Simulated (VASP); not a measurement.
Write the native input for VASP 6.6.1 that does the following.

| Item | Value |
| --- | --- |
| Task | single point |
| Functional | PBE |
| Potentials or basis | VASP PAW PBE potentials, release 64 (W_sv, S) |
| Cutoff | 520 eV |
| k mesh | 12 × 12 × 2 |
| Occupations | gaussian, width 0.05 eV |
| Spin | no spin polarisation |
| Dipole correction | no |
| Further INCAR settings | ALGO = Normal; EDIFF = 1e-07; NBANDS = 35 |

The structure of WS2 lies in POSCAR:

```
WS2
1.0
    3.1877810946      0.0000000000      0.0000000000
   -1.5938905473      2.7606994096      0.0000000000
    0.0000000000      0.0000000000     14.7749679767
W S
2 4
Direct
    0.2078542028      0.6666666667      0.2500000000
    0.7921457972      0.3333333333      0.7500000000
    0.4587994604      0.6666666667      0.6436696682
    0.5412005396      0.3333333333      0.1436696682
    0.4587994604      0.6666666667      0.8563303318
    0.5412005396      0.3333333333      0.3563303318
```

One way to write it, as run:

INCAR

```
ALGO = Normal
EDIFF = 1E-7
ENCUT = 520
GGA = PE
ISIF = 2
ISMEAR = 0
LASPH = T
LCHARG = T
LELF = T
LREAL = F
LVHAR = T
LWAVE = F
NBANDS = 35
NELM = 80
PREC = Accurate
SIGMA = 0.05
```

KPOINTS

```
k-points
0
Gamma
  12 12 2
```

Potentials or basis: VASP PAW PBE potentials, release 64 (W_sv, S).

Launch:

```console
$ cat potpaw_PBE.64/W_sv/POTCAR potpaw_PBE.64/S/POTCAR > POTCAR
$ mpirun -np 1 vasp_std > vasp.out
```

Results of the run:

The pressure is 0.0 GPa and the band gap on the k mesh is 1.63 eV (least direct gap 1.80 eV).

Caveat: spin-orbit coupling is left out, which moves the levels of the heavy elements; this functional lacks dispersion, which binds layers or chains, so the pressure and a relaxed spacing across them are unreliable.

Wall time 5.1 min on 1 thread of Intel(R) Xeon(R) 6975P-C (Granite Rapids), with other jobs on the host, peak memory 0.62 GiB.
